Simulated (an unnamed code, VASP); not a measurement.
# One calculation of PbO, two programs

POSCAR

```
PbO
1.0
    3.9900000000      0.0000000000      0.0000000000
    0.0000000000      3.9900000000      0.0000000000
    0.0000000000      0.0000000000      5.0100000000
Pb O
2 2
Direct
    0.5000000000      0.0000000000      0.7600000000
    0.0000000000      0.5000000000      0.2400000000
    0.5000000000      0.5000000000      0.0000000000
    0.0000000000      0.0000000000      0.0000000000
```

INCAR.step1

```
SYSTEM = PbO
ALGO     = Normal         ! electronic algorithm
EDIFF    = 1E-5           ! SCF threshold, eV
ENCUT    = 580            ! plane-wave cutoff, eV
GGA      = PE             ! functional
GGA_COMPAT= .False.      
ISIF     = 2              ! what is computed and relaxed
ISMEAR   = -1             ! smearing method
LASPH    = .True.         ! aspherical terms in the spheres
LCHARG   = .False.        ! write CHGCAR
LREAL    = .False.        ! projectors in reciprocal space
LWAVE    = .True.         ! write WAVECAR
NBANDS   = 28             ! bands
NELM     = 120            ! most SCF steps
PREC     = Accurate       ! precision mode
SIGMA    = 0.05           ! smearing width, eV
```

The input INCAR.step2:

```
SYSTEM = PbO
AEXX     = 0.1            ! exact-exchange fraction
ALGO     = Normal         ! electronic algorithm
EDIFF    = 1E-6           ! SCF threshold, eV
ENCUT    = 580            ! plane-wave cutoff, eV
GGA_COMPAT= .False.      
ISIF     = 2              ! what is computed and relaxed
ISMEAR   = -1             ! smearing method
ISTART   = 1            
LASPH    = .True.         ! aspherical terms in the spheres
LCHARG   = .False.        ! write CHGCAR
LHFCALC  = .True.         ! exact exchange
LMIXTAU  = .True.       
LREAL    = .False.        ! projectors in reciprocal space
LWAVE    = .False.        ! write WAVECAR
METAGGA  = R2SCAN         ! meta-GGA
NBANDS   = 28             ! bands
NELM     = 120            ! most SCF steps
PREC     = Accurate       ! precision mode
PRECFOCK = Normal       
SIGMA    = 0.05           ! smearing width, eV
```

The input KPOINTS:

```
k-points
0
Gamma
  4 4 3
  0 0 0
```

input.yaml

```yaml
crystal:
  lattice:
    - [3.99, 0.0, 0.0]
    - [0.0, 3.99, 0.0]
    - [0.0, 0.0, 5.01]
  atoms:
    - { symbol: Pb, position: [0.5, 0.0, 0.76] }
    - { symbol: Pb, position: [0.0, 0.5, 0.24] }
    - { symbol: O, position: [0.5, 0.5, 0.0] }
    - { symbol: O, position: [0.0, 0.0, 0.0] }
hamiltonian:
  xc: { exchange: r2scan, correlation: r2scan, exx: { coeff: 0.1 } }
  pseudopotentials: { kind: paw }
kpoints:
  mp_grid: { grid: [4, 4, 3] }
scf:
  occupations: { method: fermi_dirac, width: 0.05 }
output:
  forces: true
  stress: true
  eigenvalues: true
```

Alike in both runs: task single point; functional r2SCAN-based global hybrid with a share of 0.1 of exact exchange; k mesh 4 × 4 × 3; occupations fermi-dirac, width 0.05 eV; no spin polarisation.

```csv
,VASP,unnamed code
version,VASP 6.6.1,unnamed code
potentials or method,"VASP PAW PBE potentials, release 64 (Pb_d, O)",unnamed-code PAW
plane-wave cutoff (eV),580,500
valence electrons in the cell,40,40
```

|  | VASP | unnamed code | unnamed code less VASP |
| --- | --- | --- | --- |
| gap on the k mesh at the Fermi level (eV) | 1.97 | 1.95 | -0.014 |
| least direct gap on the mesh (eV) | 3.19 | 3.19 | -0.003 |
| pressure (GPa) | -0.9 | -1.3 | -0.37 |
| traceless stress, the component that is largest in VASP (GPa) | -0.15 | -0.06 | +0.088 |
| rms of the force components (eV/Å) | 0.197 | 0.239 | +0.0423 |

VASP's potentials were made for PBE, not for r2SCAN-based global hybrid. Atom by atom the forces differ by 0.042 eV/Å (rms over components).

Spin-orbit coupling is off throughout. Noted on the unnamed code's run: odd divisions of the mesh miss points on the zone boundary, where band edges often lie, so the gap on the mesh can be too wide.

Cost of the runs:

|  | VASP | unnamed code |
| --- | --- | --- |
| wall time | not given | 57 s |
| run on | 1 core | 2 threads |
| processor | Intel Xeon Platinum 8259CL (Skylake/Cascade Lake) | AMD EPYC 7R43 (Zen 3) |
| launch command | `mpirun -np 1 vasp_std > vasp.out` | `dft run input.yaml --threads 2 --pin off --max-ram 5632MiB --backend cpu --events-out ev --progress --plain --runs-dir out` |

Each time is that of a single run on a shared host, so it is rough. A run may also have computed things that aren't shown. The unnamed code was a development build. These times show the scale of the cost.
